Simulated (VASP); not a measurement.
# MgSi (P2_1/m) in VASP: a series of runs

MgSi is run at these levels: LDA; tasks: single point.

Everything below comes from runs of VASP 6.6.1. Logs are shortened: lines on timing, memory, paths and dates and some standing lists are left out, and cuts for length are marked.

### 1 The cell of the first run

The structure is monoclinic, space group P2_1/m (No. 11). Conventional cell: a = 4.445 Å, b = 3.618 Å, c = 5.129 Å, α = 90.00°, β = 110.92°, γ = 90.00°. Within 3.6 Å of Mg (site symmetry m) lie 7 Si at 2.70 to 3.40 Å and 6 Mg at 3.29 to 3.55 Å. Within 3.2 Å of Si (site symmetry m) lie 2 Si at 2.39 Å and 6 Mg at 2.70 to 2.99 Å.

### 2 Single point, LDA

File INCAR:

```
PREC = Accurate
ENCUT = 600
EDIFF = 1E-6
ISMEAR = 1
SIGMA = 0.1
LREAL = F
LASPH = T
NELM = 120
ALGO = Normal
ISIF = 2
LWAVE = F
LCHARG = F
GGA = CA
NBANDS = 14
GGA_COMPAT = F
```

File KPOINTS:

```
regular mesh
0
Gamma
  6 7 6
```

File POSCAR:

```
MgSi
1.0
    4.4447500000      0.0000000000      0.0000000000
    0.0000000000      3.6176700000      0.0000000000
   -1.8315000000      0.0000000000      4.7911300000
Mg Si
2 2
Direct
    0.6594200000      0.7500000000      0.2834800000
    0.3405800000      0.2500000000      0.7165200000
    0.1234600000      0.2500000000      0.1531400000
    0.8765400000      0.7500000000      0.8468600000
```

Potentials or basis: VASP PAW LDA potentials, release 64 (Mg, Si).

Run with:

```bash
> cat potpaw_LDA.64/Mg/POTCAR potpaw_LDA.64/Si/POTCAR > POTCAR
> mpirun -np 1 vasp_std > vasp.out
```

OUTCAR:

```text
PREC = Accurate
   ENCUT = 600
   EDIFF = 1E-6
   ISMEAR = 1
   LREAL = F
   LASPH = T
   NELM = 120
   ISIF = 2
   GGA = CA

 ion  position               nearest neighbor table
   1  0.659  0.750  0.283-   4 2.70   4 2.74   3 2.87   3 2.87   3 2.99   3 2.99   2 3.29   2 3.29
                             4 3.40   2 3.53   2 3.53   2 3.55   2 3.55
   2  0.341  0.250  0.717-   3 2.70   3 2.74   4 2.87   4 2.87   4 2.99   4 2.99   1 3.29   1 3.29
                             3 3.40   1 3.53   1 3.53   1 3.55   1 3.55
   3  0.123  0.250  0.153-   4 2.39   4 2.39   2 2.70   2 2.74   1 2.87   1 2.87   1 2.99   1 2.99
                             2 3.40
   4  0.877  0.750  0.847-   3 2.39   3 2.39   1 2.70   1 2.74   2 2.87   2 2.87   2 2.99   2 2.99
                             1 3.40

  LATTYP: Found a simple monoclinic cell.
 ALAT       =     4.4447500000
 B/A-ratio  =     0.8139197930
 C/A-ratio  =     1.1540043986
 COS(beta)  =    -0.3570689777

  Lattice vectors:

 A1 = (   4.4447500000,   0.0000000000,   0.0000000000)
 A2 = (   0.0000000000,   3.6176700000,   0.0000000000)
 A3 = (  -1.8315000000,   0.0000000000,   4.7911300000)

Analysis of symmetry for initial positions (statically):
=====================================================================
 Subroutine PRICEL returns:
 Original cell was already a primitive cell.

 Routine SETGRP: Setting up the symmetry group for a
 simple monoclinic supercell.

 Subroutine GETGRP returns: Found  4 space group operations
 (whereof  2 operations were pure point group operations)
 out of a pool of  4 trial point group operations.

The static configuration has the point symmetry S_2 .
 The point group associated with its full space group is C_2h.

Analysis of symmetry for dynamics (positions and initial velocities):
=====================================================================
 Subroutine PRICEL returns:
 Original cell was already a primitive cell.

 Routine SETGRP: Setting up the symmetry group for a
 simple monoclinic supercell.

 Subroutine GETGRP returns: Found  4 space group operations
 (whereof  2 operations were pure point group operations)
 out of a pool of  4 trial point group operations.

The dynamic configuration has the point symmetry S_2 .
 The point group associated with its full space group is C_2h.

 Subroutine INISYM returns: Found  4 space group operations
 (whereof  2 operations are pure point group operations),
 and found     1 'primitive' translations

----------------------------------------------------------------------------------------

                                     Primitive cell

  volume of cell :      77.0396

  direct lattice vectors                    reciprocal lattice vectors
     4.444750000  0.000000000  0.000000000     0.224984532  0.000000000  0.086004590
     0.000000000  3.617670000  0.000000000     0.000000000  0.276421011  0.000000000
    -1.831500000  0.000000000  4.791130000     0.000000000  0.000000000  0.208719029

  length of vectors
     4.444750000  3.617670000  5.129261051     0.240862677  0.276421011  0.208719029

  position of ions in fractional coordinates (direct lattice)
     0.659420000  0.750000000  0.283480000
     0.340580000  0.250000000  0.716520000
     0.123460000  0.250000000  0.153140000
     0.876540000  0.750000000  0.846860000

  ion indices of the primitive-cell ions
   primitive index   ion index
                 1           1
                 2           2
                 3           3
                 4           4

----------------------------------------------------------------------------------------

 KPOINTS: regular mesh

Automatic generation of k-mesh.
 Grid dimensions read from file:
 generate k-points for:    6    7    6

 Generating k-lattice:

  Cartesian coordinates                     Fractional coordinates (reciprocal lattice)
     0.037497422  0.000000000  0.014334098     0.166666667  0.000000000  0.000000000
     0.000000000  0.039488716  0.000000000     0.000000000  0.142857143  0.000000000
     0.000000000  0.000000000  0.034786505     0.000000000  0.000000000  0.166666667

  Length of vectors
     0.040143780  0.039488716  0.034786505

  Shift w.r.t. Gamma in fractional coordinates (k-lattice)
     0.000000000  0.000000000  0.000000000

 Subroutine IBZKPT returns following result:
 ===========================================

 Found     80 irreducible k-points:

 Following reciprocal coordinates:
            Coordinates               Weight
  0.000000  0.000000  0.000000      1.000000
  0.166667  0.000000 -0.000000      2.000000
  0.333333  0.000000  0.000000      2.000000
  0.500000  0.000000 -0.000000      1.000000
  0.000000  0.142857  0.000000      2.000000
  0.166667  0.142857 -0.000000      4.000000
[... 16 lines left out ...]
  0.000000  0.142857  0.166667      4.000000
  0.166667  0.142857  0.166667      4.000000
 [... further k-points ...]
   k-points           NKPTS =     80   k-points in BZ     NKDIM =     80   number of bands    NBANDS=     14
   number of dos      NEDOS =    301   number of ions     NIONS =      4
   total plane-waves  NPLWV =  45360
   dimension x,y,z NGX =    36 NGY =   30 NGZ =   42
   dimension x,y,z NGXF=    72 NGYF=   60 NGZF=   84
   ions per type =               2   2
   NGX,Y,Z   is equivalent  to a cutoff of  13.46, 13.79, 13.61 a.u.
   NGXF,Y,Z  is equivalent  to a cutoff of  26.93, 27.57, 27.23 a.u.
 SYSTEM =  unknown system
   PREC   = accura    normal or accurate (medium, high low for compatibility)
   ISTART =      0    job   : 0-new  1-cont  2-samecut
   ICHARG =      2    charge: 1-file 2-atom 10-const
   ISPIN  =      1    spin polarized calculation?
   LNONCOLLINEAR =      F non collinear calculations
   LSORBIT =      F    spin-orbit coupling
   LASPH  =      T    aspherical Exc in radial PAW
   ENCUT  =  600.0 eV  44.10 Ry    6.64 a.u.   8.88  7.23 10.24*2*pi/ulx,y,z
   NELM   =    120;   NELMIN=  2; NELMDL= -5     # of ELM steps
   EDIFF  = 0.1E-05   stopping-criterion for ELM
   LREAL  =      F    real-space projection
   EDIFFG = 0.1E-04   stopping-criterion for IOM
   NSW    =      0    number of steps for IOM
   IBRION =     -1    ionic relax: 0-MD 1-quasi-New 2-CG
   NFREE  =      0    steps in history (QN), initial steepest desc. (CG)
   ISIF   =      2    stress and relaxation
   ISYM   =      2    0-nonsym 1-usesym 2-fastsym
   POTIM  = 0.5000    time-step for ionic-motion
   TEBEG  =    0.0;   TEEND  =   0.0 temperature during run
   PSTRESS=    0.0 pullay stress
   NELECT =      12.0000    total number of electrons
   NUPDOWN=      -1.0000    fix difference up-down
   EMIN   =  10.00;   EMAX   =-10.00  energy-range for DOS
   EFERMI =   0.00;   METHOD = LEGACY
   ISMEAR =     1;   SIGMA  =   0.10  broadening in eV -4-tet -1-fermi 0-gaus
   EFERMI_NEDOS =   21; number of points for ismear=-14 and -15
   IALGO  =     38    algorithm
   IMIX   =      4    mixing-type and parameters
     AMIX     =   0.40;   BMIX     =  1.00
     AMIX_MAG =   1.60;   BMIX_MAG =  1.00
  volume/ion in A,a.u.               =      19.26       129.97
  Fermi-wavevector in a.u.,A,eV,Ry     =   0.880840  1.664547 10.556483  0.775880
  Thomas-Fermi vector in A             =   2.001255
   LORBIT       =      0    0 simple, 1 ext, 2 COOP (PROOUT), +10 PAW based schemes
   GGA     = CA    functional components
   LHFCALC =     F    Hartree Fock is set to
   AEXX    =    0.0000 exact exchange contribution
   IVDW    =     0    specifies the selected vdW correction
   LEPSILON=     F    determine dielectric tensor
   LRPA    =     F    only Hartree local field effects (RPA)
 non-spin polarized calculation
 Methfessel and Paxton  Order N= 1 SIGMA  =   0.10
  energy-cutoff  :      600.00
  volume of cell :       77.04
 maximum number of plane-waves:      2594
   NGX = 17   NGY = 15   NGZ = 21

 number of electron      12.0000000 magnetization

 Free energy of the ion-electron system (eV)
  ---------------------------------------------------
  ext. energy  EPLUGINS =         0.00000000
  ---------------------------------------------------
  free energy    TOTEN  =       -15.74800440 eV

  energy without entropy =      -15.74732181  energy(sigma->0) =      -15.74777687

 E-fermi :   4.9891     XC(G=0):  -9.5567

 val. band max:        4.9644492463   @ k =  -0.3333   0.4286   0.1667
 cond. band min:       5.0148938172   @ k =   0.1667   0.2857   0.3333
 fundamental gap:      0.0504445709
 Fermi energy:         4.9890668983

 k-point     1 :       0.0000    0.0000    0.0000
  band No.  band energies     occupation
      1      -6.1113      2.00000
      2      -0.1029      2.00000
      3       1.0871      2.00000
      4       2.3233      2.00000
      5       3.6103      2.00000
      6       3.8526      2.00000
      7       5.6397     -0.00000
      8       6.4127     -0.00000
      9       6.6545     -0.00000
     10       9.6422      0.00000
     11      11.2639      0.00000
     12      11.7249      0.00000
     13      12.0574      0.00000
     14      12.8135      0.00000

 k-point     2 :       0.1667    0.0000   -0.0000
  band No.  band energies     occupation
      1      -5.9631      2.00000
      2      -0.6759      2.00000
      3       1.2317      2.00000
      4       1.8832      2.00000
      5       3.7032      2.00000
      6       3.8088      2.00000
      7       6.1113     -0.00000
      8       6.6167     -0.00000
      9       8.2080      0.00000
     10       9.1826      0.00000
     11      10.2353      0.00000
     12      11.4365      0.00000
     13      12.2606      0.00000
     14      12.3759      0.00000
[... 343 lines left out ...]
      1      -5.7921      2.00000
      2      -0.9332      2.00000
      3       1.6632      2.00000
      4       2.4356      2.00000
      5       2.7688      2.00000
      6       4.0207      2.00000
      7       5.9508     -0.00000
      8       7.2028      0.00000
      9       7.6280      0.00000
     10       8.4469      0.00000
     11      10.0124      0.00000
     12      10.3622      0.00000
     13      11.4029      0.00000
     14      12.1293      0.00000

 k-point    24 :       0.1667    0.1429    0.1667
  band No.  band energies     occupation
      1      -5.5811      2.00000
      2      -1.4567      2.00000
      3       1.0754      2.00000
      4       2.0804      2.00000
      5       3.5195      2.00000
      6       4.7065      2.00048
      7       6.3333     -0.00000
      8       6.9351     -0.00000
      9       8.4444      0.00000
     10       8.7600      0.00000
     11       9.0778      0.00000
     12       9.5520      0.00000
     13      11.4674      0.00000
     14      12.7179      0.00000

 [... further k-points ...]

------------------------ aborting loop because EDIFF is reached ----------------------------------------

  FORCE on cell =-STRESS in cart. coord.  units (eV):
  Direction    XX          YY          ZZ          XY          YZ          ZX
  --------------------------------------------------------------------------------------
  -------------------------------------------------------------------------------------
  Total       -1.8105772     -1.5390124     -1.3252496      0.0000000      0.0000000     -0.1649683
  in kB      -37.6541965    -32.0065211    -27.5609388      0.0000000      0.0000000     -3.4308113
  external PRESSURE =     -32.4072188 kB  Pullay stress =       0.0000000 kB

 VOLUME and BASIS-vectors are now :
 -----------------------------------------------------------------------------
  energy-cutoff  :      600.00
  volume of cell :       77.04
      direct lattice vectors                 reciprocal lattice vectors
     4.444750000  0.000000000  0.000000000     0.224984532  0.000000000  0.086004590
     0.000000000  3.617670000  0.000000000     0.000000000  0.276421011  0.000000000
    -1.831500000  0.000000000  4.791130000     0.000000000  0.000000000  0.208719029

 POSITION                                       TOTAL-FORCE (eV/Angst)
 -----------------------------------------------------------------------------------
      2.41176      2.71325      1.35819         0.056117     -0.000000      0.013148
      0.20149      0.90442      3.43294        -0.056117      0.000000     -0.013148
      0.26827      0.90442      0.73371        -0.080827     -0.000000     -0.030527
      2.34498      2.71325      4.05742         0.080827      0.000000      0.030527
 -----------------------------------------------------------------------------------
    total drift:                               -0.000000     -0.000000      0.000000

  FREE ENERGIE OF THE ION-ELECTRON SYSTEM (eV)
  ---------------------------------------------------
  free  energy   TOTEN  =       -15.7480043972 eV

  energy  without entropy=      -15.7473218091  energy(sigma->0) =      -15.74777687
```

It took 1.7 min on 1 thread of Intel Xeon 8259CL, shared host; peak memory 0.24 GiB.

Results:

```
Free energy            : -15.7480 eV
Pressure               : -3.2 GPa
Largest force          : 0.086 eV/Å
Band gap on the k mesh : zero (band 6 reaches 6.06 eV, above the bottom of band 7 at 4.08 eV)
```

Forces on the atoms (eV/Å):
```
Mg   0.056  0.000  0.013
Mg  -0.056  0.000 -0.013
Si  -0.081  0.000 -0.031
Si   0.081  0.000  0.031
```

Levels at points of the mesh, in eV from the Fermi level:
| k point | band 3 | band 4 | band 5 | band 6 | band 7 | band 8 | band 9 | band 10 |
| --- | --- | --- | --- | --- | --- | --- | --- | --- |
| (0.00, 0.00, 0.00) | -3.90 | -2.67 | -1.38 | -1.14 | 0.65 | 1.42 | 1.67 | 4.65 |
| (0.50, 0.00, 0.00) | -4.51 | -2.96 | -0.95 | -0.46 | 1.38 | 2.54 | 3.13 | 5.03 |
| (0.00, 0.00, 0.50) | -3.30 | -1.59 | -1.11 | -0.14 | 1.56 | 2.78 | 2.95 | 3.20 |
| (0.50, 0.00, 0.50) | -5.77 | -3.98 | -0.94 | 1.07 | 2.22 | 2.98 | 4.01 | 4.48 |

### 3 Single point, LDA

File INCAR:

```
SYSTEM = MgSi
PREC = Accurate
ENCUT = 600
EDIFF = 1E-6
ISMEAR = 1
SIGMA = 0.1
LREAL = .False.
LASPH = .True.
NELM = 120
ALGO = Normal
ISIF = 2
LWAVE = .False.
LCHARG = .False.
GGA = CA
NBANDS = 14
GGA_COMPAT = .False.
```

File KPOINTS:

```
regular mesh
0
Gamma
  6 7 6
  0 0 0
```

POSCAR is that of step 2.

Potentials or basis: VASP PAW LDA potentials, release 64 (Mg, Si).

Run with:

```bash
> cat potpaw_LDA.64/Mg/POTCAR potpaw_LDA.64/Si/POTCAR > POTCAR
> mpirun -np 1 vasp_std > vasp.out
```

Run time: 98 s. Hardware: 1 thread of Intel Xeon 8259CL, shared host; peak memory 0.24 GiB.

It converged, with:

* Free energy: -15.7480 eV
* Pressure: -3.2 GPa
* Largest force: 0.086 eV/Å
* Band gap on the k mesh: zero (band 6 reaches 6.06 eV, above the bottom of band 7 at 4.08 eV)

Forces in eV/Å, atoms in the order of the input:
```
Mg   0.056  0.000  0.013
Mg  -0.056  0.000 -0.013
Si  -0.081  0.000 -0.031
Si   0.081  0.000  0.031
```

Stress tensor (GPa, compression positive):
```
-3.77  0.00 -0.34
 0.00 -3.20  0.00
-0.34  0.00 -2.76
```

Levels at points of the mesh, in eV from the Fermi level:
| k point | band 4 | band 5 | band 6 | band 7 | band 8 | band 9 |
| --- | --- | --- | --- | --- | --- | --- |
| (0.00, 0.00, 0.00) | -2.67 | -1.38 | -1.14 | 0.65 | 1.42 | 1.67 |
| (0.50, 0.00, 0.00) | -2.96 | -0.95 | -0.46 | 1.38 | 2.54 | 3.13 |
| (0.00, 0.00, 0.50) | -1.59 | -1.11 | -0.14 | 1.56 | 2.78 | 2.95 |
| (0.50, 0.00, 0.50) | -3.98 | -0.94 | 1.07 | 2.22 | 2.98 | 4.01 |
